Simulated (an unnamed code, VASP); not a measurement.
# One calculation of TiGe, two programs

```
Ti Ge
1.0
     0.00000    2.58642    2.58642
     2.58642    0.00000    2.58642
     2.58642    2.58642    0.00000
Ti Ge
1 1
Direct
  0.00000 0.00000 0.00000
  0.50000 0.50000 0.50000
```

Alike in both runs: task single point; functional PBE0; k mesh 6 × 6 × 6; occupations gaussian, width 0.05 eV; no spin polarisation.

|  | VASP | unnamed code |
| --- | --- | --- |
| version | VASP 6.6.1 | unnamed code |
| potentials or method | VASP PAW PBE potentials, release 64 (Ti_sv, Ge_d) | scalar-relativistic, plane waves, PAW |
| plane-wave cutoff (eV) | 520 | 420 |
| valence electrons in the cell | 26 | 26 |

```tsv
	VASP	unnamed code	unnamed code less VASP
gap on the k mesh at the Fermi level (eV)	none	none	-
pressure (GPa)	-1.8	-1.7	+0.04
```

A gap of «none» marks a metal or a gap that the smearing closes. The unnamed code's warnings: filled band counts differ across k points, stress exchange threshold loose, stress scf threshold loose.

Time and hardware:

- unnamed code: 14 s of wall time on 4 threads of an Intel Xeon 6975P-C (Granite Rapids), started by `dft run input.yaml --threads 4 --pin off --max-ram 12288MiB --backend cpu --events-out ev --progress --plain --runs-dir out`.

Each run was timed once on a shared host, so it is rough. A time includes anything else that the run computed. The unnamed code was a development build. These times show the scale of the cost.
